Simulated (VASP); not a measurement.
A run of VASP 6.6.1 is set up as follows.

INCAR

```
  ALGO = Normal
  EDIFF = 1E-6
  ENCUT = 500
  GGA = PS
  GGA_COMPAT = F
  ISIF = 2
  ISMEAR = -1
  LASPH = T
  LCHARG = T
  LELF = T
  LREAL = F
  LVHAR = T
  LWAVE = F
  NBANDS = 12
  NELM = 120
  PREC = Accurate
  SIGMA = 0.1
```

KPOINTS

```
k-points
0
Gamma
  16 16 16
```

Contents of POSCAR:

```
Tl
1.0
   -1.7201446607      1.7201446607      1.7201446607
    1.7201446607     -1.7201446607      1.7201446607
    1.7201446607      1.7201446607     -1.7201446607
Tl
1
Direct
    0.0000000000      0.0000000000      0.0000000000
```

Potentials or basis: VASP PAW PBE potentials, release 64 (Tl_d).

Launch:

```sh
$ cat potpaw_PBE.64/Tl_d/POTCAR > POTCAR
$ mpirun -np 1 vasp_std > vasp.out
```

Problem. What does it give for the band gap on the k mesh?

Solution. Zero (an odd number of electrons rules out a gap without spin polarisation).

Problem. What does it give for the pressure?

Solution. 31.2 GPa.

Caveat: the cell stands under pressure; the PAW data sets were made with another functional, which shifts forces and pressure a little; spin-orbit coupling is left out, which moves the levels of the heavy elements.

Run time: the PBEsol single point behind this took 16 s on one MPI rank of Intel Xeon 8481C. The host was shared with other jobs, which can slow a run.
